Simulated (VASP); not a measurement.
# Ir (Fm-3m) in VASP: notebook

Runs on Ir. Level: PBE. Tasks: single point, relaxation of cell and atoms.

All numbers are computed with VASP 6.6.1; they aren't measurements. Logs are shortened: lines on timing, memory, paths and dates and some standing lists are left out, and cuts for length are marked.

## Step 1: The cell of the first run

The structure is cubic, space group Fm-3m (No. 225). Conventional cell: a = 3.872 Å, b = 3.872 Å, c = 3.872 Å, α = 90.00°, β = 90.00°, γ = 90.00°. Within 3.6 Å of Ir (site symmetry m-3m) lie 12 Ir at 2.74 Å.

## Step 2: Single point, PBE

The input, INCAR:

```
SYSTEM = Ir
  PREC = Accurate
  ENCUT = 520
  EDIFF = 1E-7
  ISMEAR = 0
  SIGMA = 0.1
  LREAL = .False.
  LASPH = .True.
  NELM = 80
  ALGO = Fast
  ISIF = 2
  LWAVE = .False.
  LCHARG = .False.
  GGA = PE
  NBANDS = 46
```

The input, KPOINTS:

```
regular mesh
0
Gamma
  8 8 8
  0 0 0
```

The input, POSCAR:

```
Ir
1.0
    0.0000000000      3.8716095685     -3.8716095685
   -3.8716095685      0.0000000000     -3.8716095685
   -3.8716095685      3.8716095685      0.0000000000
Ir
8
Direct
    0.5000000000      0.5000000000      0.0000000000
    0.0000000000      0.5000000000      0.0000000000
    0.5000000000      0.0000000000      0.0000000000
    0.0000000000      0.0000000000      0.0000000000
    0.5000000000      0.5000000000      0.5000000000
    0.0000000000      0.5000000000      0.5000000000
    0.5000000000      0.0000000000      0.5000000000
    0.0000000000      0.0000000000      0.5000000000
```

Potentials or basis: VASP PAW PBE potentials, release 64 (Ir).

Run with:

```console
$ cat potpaw_PBE.64/Ir/POTCAR > POTCAR
$ mpirun -np 1 vasp_std > vasp.out
```

OUTCAR:

```text
SYSTEM = Ir
   PREC = Accurate
   ENCUT = 520
   EDIFF = 1E-7
   ISMEAR = 0
   LREAL = .False.
   LASPH = .True.
   NELM = 80
   ISIF = 2
   GGA = PE

 ion  position               nearest neighbor table
   1  0.500  0.500  0.000-   2 2.74   3 2.74   5 2.74   5 2.74   6 2.74   7 2.74   3 2.74   4 2.74
                             7 2.74   2 2.74   4 2.74   6 2.74
   2  0.000  0.500  0.000-   1 2.74   4 2.74   6 2.74   5 2.74   6 2.74   8 2.74   3 2.74   4 2.74
                             8 2.74   1 2.74   3 2.74   5 2.74
   3  0.500  0.000  0.000-   1 2.74   4 2.74   7 2.74   5 2.74   7 2.74   8 2.74   1 2.74   2 2.74
                             5 2.74   2 2.74   4 2.74   8 2.74
   4  0.000  0.000  0.000-   2 2.74   3 2.74   8 2.74   6 2.74   7 2.74   8 2.74   1 2.74   2 2.74
                             6 2.74   1 2.74   3 2.74   7 2.74
   5  0.500  0.500  0.500-   1 2.74   6 2.74   7 2.74   1 2.74   2 2.74   3 2.74   3 2.74   7 2.74
                             8 2.74   2 2.74   6 2.74   8 2.74
   6  0.000  0.500  0.500-   2 2.74   5 2.74   8 2.74   1 2.74   2 2.74   4 2.74   4 2.74   7 2.74
                             8 2.74   1 2.74   5 2.74   7 2.74
   7  0.500  0.000  0.500-   3 2.74   5 2.74   8 2.74   1 2.74   3 2.74   4 2.74   1 2.74   5 2.74
                             6 2.74   4 2.74   6 2.74   8 2.74
   8  0.000  0.000  0.500-   4 2.74   6 2.74   7 2.74   2 2.74   3 2.74   4 2.74   2 2.74   5 2.74
                             6 2.74   3 2.74   5 2.74   7 2.74

  LATTYP: Found a face centered cubic cell.
 ALAT       =     7.7432191370

  Lattice vectors:

 A1 = (   0.0000000000,   3.8716095685,  -3.8716095685)
 A2 = (  -3.8716095685,   0.0000000000,  -3.8716095685)
 A3 = (  -3.8716095685,   3.8716095685,   0.0000000000)

Analysis of symmetry for initial positions (statically):
=====================================================================
 Subroutine PRICEL returns following result:

  LATTYP: Found a face centered cubic cell.
 ALAT       =     3.8716095685

  Lattice vectors:

 A1 = (   0.0000000000,   1.9358047842,  -1.9358047842)
 A2 = (  -1.9358047842,   0.0000000000,  -1.9358047842)
 A3 = (  -1.9358047842,   1.9358047842,   0.0000000000)

   8 primitive cells build up your supercell.

 Routine SETGRP: Setting up the symmetry group for a
 face centered cubic supercell.

 Subroutine GETGRP returns: Found 48 space group operations
 (whereof 48 operations were pure point group operations)
 out of a pool of 48 trial point group operations.

The static configuration has the point symmetry O_h .

Analysis of symmetry for dynamics (positions and initial velocities):
=====================================================================
 Subroutine PRICEL returns following result:

  LATTYP: Found a face centered cubic cell.
 ALAT       =     3.8716095685

  Lattice vectors:

 A1 = (   0.0000000000,   1.9358047842,  -1.9358047842)
 A2 = (  -1.9358047842,   0.0000000000,  -1.9358047842)
 A3 = (  -1.9358047842,   1.9358047842,   0.0000000000)

   8 primitive cells build up your supercell.

 Routine SETGRP: Setting up the symmetry group for a
 face centered cubic supercell.

 Subroutine GETGRP returns: Found 48 space group operations
 (whereof 48 operations were pure point group operations)
 out of a pool of 48 trial point group operations.

The dynamic configuration has the point symmetry O_h .

 Subroutine INISYM returns: Found 48 space group operations
 (whereof 48 operations are pure point group operations),
 and found     8 'primitive' translations

----------------------------------------------------------------------------------------

                                     Primitive cell

  volume of cell :      14.5082

  direct lattice vectors                    reciprocal lattice vectors
     0.000000000  1.935804784 -1.935804784     0.258290507  0.258290507 -0.258290507
    -1.935804784  0.000000000 -1.935804784    -0.258290507 -0.258290507 -0.258290507
    -1.935804784  1.935804784  0.000000000    -0.258290507  0.258290507  0.258290507

  length of vectors
     2.737641380  2.737641380  2.737641380     0.447372282  0.447372282  0.447372282

  position of ions in fractional coordinates (direct lattice)
     1.000000000  1.000000000  0.000000000

  ion indices of the primitive-cell ions
   primitive index   ion index
                 1           1

----------------------------------------------------------------------------------------

 KPOINTS: regular mesh

Automatic generation of k-mesh.
 Grid dimensions read from file:
 generate k-points for:    8    8    8

 Generating k-lattice:

  Cartesian coordinates                     Fractional coordinates (reciprocal lattice)
     0.016143157  0.016143157 -0.016143157     0.125000000  0.000000000  0.000000000
    -0.016143157 -0.016143157 -0.016143157     0.000000000  0.125000000  0.000000000
    -0.016143157  0.016143157  0.016143157     0.000000000  0.000000000  0.125000000

  Length of vectors
     0.027960768  0.027960768  0.027960768

  Shift w.r.t. Gamma in fractional coordinates (k-lattice)
     0.000000000  0.000000000  0.000000000

 Subroutine IBZKPT returns following result:
 ===========================================

 Found     29 irreducible k-points:

 Following reciprocal coordinates:
            Coordinates               Weight
  0.000000  0.000000  0.000000      1.000000
  0.125000  0.000000  0.000000      8.000000
  0.250000  0.000000  0.000000      8.000000
  0.375000  0.000000  0.000000      8.000000
  0.500000  0.000000  0.000000      4.000000
  0.125000  0.125000  0.000000      6.000000
[... 16 lines left out ...]
  0.500000  0.250000  0.125000     48.000000
 -0.375000  0.250000  0.125000     24.000000
 [... further k-points ...]
   k-points           NKPTS =     29   k-points in BZ     NKDIM =     29   number of bands    NBANDS=     46
   number of dos      NEDOS =    301   number of ions     NIONS =      8
   total plane-waves  NPLWV =  74088
   dimension x,y,z NGX =    42 NGY =   42 NGZ =   42
   dimension x,y,z NGXF=    84 NGYF=   84 NGZF=   84
   ions per type =               8
   NGX,Y,Z   is equivalent  to a cutoff of  12.75, 12.75, 12.75 a.u.
   NGXF,Y,Z  is equivalent  to a cutoff of  25.50, 25.50, 25.50 a.u.
 SYSTEM =  Ir
   PREC   = accura    normal or accurate (medium, high low for compatibility)
   ISTART =      0    job   : 0-new  1-cont  2-samecut
   ICHARG =      2    charge: 1-file 2-atom 10-const
   ISPIN  =      1    spin polarized calculation?
   LNONCOLLINEAR =      F non collinear calculations
   LSORBIT =      F    spin-orbit coupling
   LASPH  =      T    aspherical Exc in radial PAW
   ENCUT  =  520.0 eV  38.22 Ry    6.18 a.u.  10.18 10.18 10.18*2*pi/ulx,y,z
   NELM   =     80;   NELMIN=  2; NELMDL= -5     # of ELM steps
   EDIFF  = 0.1E-06   stopping-criterion for ELM
   LREAL  =      F    real-space projection
   EDIFFG = 0.1E-05   stopping-criterion for IOM
   NSW    =      0    number of steps for IOM
   IBRION =     -1    ionic relax: 0-MD 1-quasi-New 2-CG
   NFREE  =      0    steps in history (QN), initial steepest desc. (CG)
   ISIF   =      2    stress and relaxation
   ISYM   =      2    0-nonsym 1-usesym 2-fastsym
   POTIM  = 0.5000    time-step for ionic-motion
   TEBEG  =    0.0;   TEEND  =   0.0 temperature during run
   PSTRESS=    0.0 pullay stress
   NELECT =      72.0000    total number of electrons
   NUPDOWN=      -1.0000    fix difference up-down
   EMIN   =  10.00;   EMAX   =-10.00  energy-range for DOS
   EFERMI =   0.00;   METHOD = LEGACY
   ISMEAR =     0;   SIGMA  =   0.10  broadening in eV -4-tet -1-fermi 0-gaus
   EFERMI_NEDOS =   21; number of points for ismear=-14 and -15
   IALGO  =     68    algorithm
   IMIX   =      4    mixing-type and parameters
     AMIX     =   0.40;   BMIX     =  1.00
     AMIX_MAG =   1.60;   BMIX_MAG =  1.00
  volume/ion in A,a.u.               =      14.51        97.91
  Fermi-wavevector in a.u.,A,eV,Ry     =   1.396210  2.638455 26.523233  1.949403
  Thomas-Fermi vector in A             =   2.519587
   LORBIT       =      0    0 simple, 1 ext, 2 COOP (PROOUT), +10 PAW based schemes
   GGA     = PE    functional components
   LHFCALC =     F    Hartree Fock is set to
   AEXX    =    0.0000 exact exchange contribution
   IVDW    =     0    specifies the selected vdW correction
   LEPSILON=     F    determine dielectric tensor
   LRPA    =     F    only Hartree local field effects (RPA)
 non-spin polarized calculation
 RMM-DIIS sequential band-by-band and
 Gauss-broadening in eV      SIGMA  =   0.10
  energy-cutoff  :      520.00
  volume of cell :      116.07
 maximum number of plane-waves:      3156
 NGX is ok and might be reduce to    42
   NGX = 21   NGY = 21   NGZ = 21

 number of electron      72.0000001 magnetization

 Free energy of the ion-electron system (eV)
  ---------------------------------------------------
  ext. energy  EPLUGINS =         0.00000000
  ---------------------------------------------------
  free energy    TOTEN  =       -70.75400212 eV

  energy without entropy =      -70.70096505  energy(sigma->0) =      -70.72748358

 E-fermi :   9.9699     XC(G=0): -13.8372

 val. band max:        9.9586370986   @ k =  -0.3750   0.5000   0.1250
 cond. band min:       9.9720099707   @ k =  -0.2500   0.1250   0.0000
 fundamental gap:      0.0133728721
 Fermi energy:         9.9698926805

 k-point     1 :       0.0000    0.0000    0.0000
  band No.  band energies     occupation
      1      -0.8760      2.00000
      2       2.1392      2.00000
      3       2.1392      2.00000
      4       2.1392      2.00000
      5       2.1392      2.00000
      6       2.3509      2.00000
[... 38 lines left out ...]
     45      11.6777      0.00000
     46      11.6778      0.00000

 k-point     2 :       0.1250    0.0000    0.0000
  band No.  band energies     occupation
      1      -0.7069      2.00000
      2       2.1419      2.00000
      3       2.2804      2.00000
      4       2.2804      2.00000
      5       2.2804      2.00000
      6       2.4610      2.00000
[... 38 lines left out ...]
     45      11.5129      0.00000
     46      12.6942      0.00000

 k-point     3 :       0.2500    0.0000    0.0000
  band No.  band energies     occupation
      1      -0.2210      2.00000
      2       2.1018      2.00000
      3       2.6659      2.00000
      4       2.6659      2.00000
      5       2.6659      2.00000
      6       2.7520      2.00000
[... 38 lines left out ...]
     45      12.5108      0.00000
     46      13.4543      0.00000

 k-point     4 :       0.3750    0.0000    0.0000
  band No.  band energies     occupation
      1       0.5036      2.00000
      2       1.8675      2.00000
      3       3.1046      2.00000
      4       3.1046      2.00000
      5       3.1046      2.00000
      6       3.1327      2.00000
[... 920 lines left out ...]
     45      13.4718      0.00000
     46      13.4718      0.00000

 k-point    23 :       0.5000    0.2500    0.1250
  band No.  band energies     occupation
      1       0.9132      2.00000
      2       2.2965      2.00000
      3       2.9285      2.00000
      4       3.1202      2.00000
      5       3.4078      2.00000
      6       3.5372      2.00000
[... 38 lines left out ...]
     45      13.9574      0.00000
     46      14.3690      0.00000

 k-point    24 :      -0.3750    0.2500    0.1250
  band No.  band energies     occupation
      1       1.7060      2.00000
      2       1.7060      2.00000
      3       3.2122      2.00000
      4       3.2122      2.00000
      5       3.7254      2.00000
      6       3.7254      2.00000
[... 38 lines left out ...]
     45      14.2461      0.00000
     46      14.2461      0.00000

 [... further k-points ...]

------------------------ aborting loop because EDIFF is reached ----------------------------------------

  FORCE on cell =-STRESS in cart. coord.  units (eV):
  Direction    XX          YY          ZZ          XY          YZ          ZX
  --------------------------------------------------------------------------------------
  -------------------------------------------------------------------------------------
  Total        0.3635016      0.3635016      0.3635016      0.0000000      0.0000000      0.0000000
  in kB        5.0177878      5.0177878      5.0177878      0.0000000      0.0000000      0.0000000
  external PRESSURE =       5.0177878 kB  Pullay stress =       0.0000000 kB

 VOLUME and BASIS-vectors are now :
 -----------------------------------------------------------------------------
  energy-cutoff  :      520.00
  volume of cell :      116.07
      direct lattice vectors                 reciprocal lattice vectors
     0.000000000  3.871609568 -3.871609568     0.129145254  0.129145254 -0.129145254
    -3.871609568  0.000000000 -3.871609568    -0.129145254 -0.129145254 -0.129145254
    -3.871609568  3.871609568  0.000000000    -0.129145254  0.129145254  0.129145254

 POSITION                                       TOTAL-FORCE (eV/Angst)
 -----------------------------------------------------------------------------------
     -1.93580      1.93580     -3.87161         0.000000      0.000000      0.000000
     -1.93580      0.00000     -1.93580         0.000000      0.000000     -0.000000
      0.00000      1.93580     -1.93580        -0.000000     -0.000000      0.000000
      0.00000      0.00000      0.00000        -0.000000     -0.000000     -0.000000
     -3.87161      3.87161     -3.87161        -0.000000     -0.000000      0.000000
     -3.87161      1.93580     -1.93580         0.000000     -0.000000      0.000000
     -1.93580      3.87161     -1.93580        -0.000000      0.000000     -0.000000
     -1.93580      1.93580      0.00000        -0.000000      0.000000     -0.000000
 -----------------------------------------------------------------------------------
    total drift:                                0.000000     -0.000000     -0.000000

  FREE ENERGIE OF THE ION-ELECTRON SYSTEM (eV)
  ---------------------------------------------------
  free  energy   TOTEN  =       -70.7540021219 eV

  energy  without entropy=      -70.7009650460  energy(sigma->0) =      -70.72748358
```

It took 8.2 min on 1 thread of Intel Xeon 8259CL, shared host; peak memory 0.31 GiB.

Results:

- Free energy: -70.7540 eV
- Pressure: 0.5 GPa
- Band gap on the k mesh: zero (bands 36 and 37 overlap by 2.17 eV)

Caveat: spin-orbit coupling is left out, which moves the levels of the heavy elements.

(Part 1 of 2 ends here.)
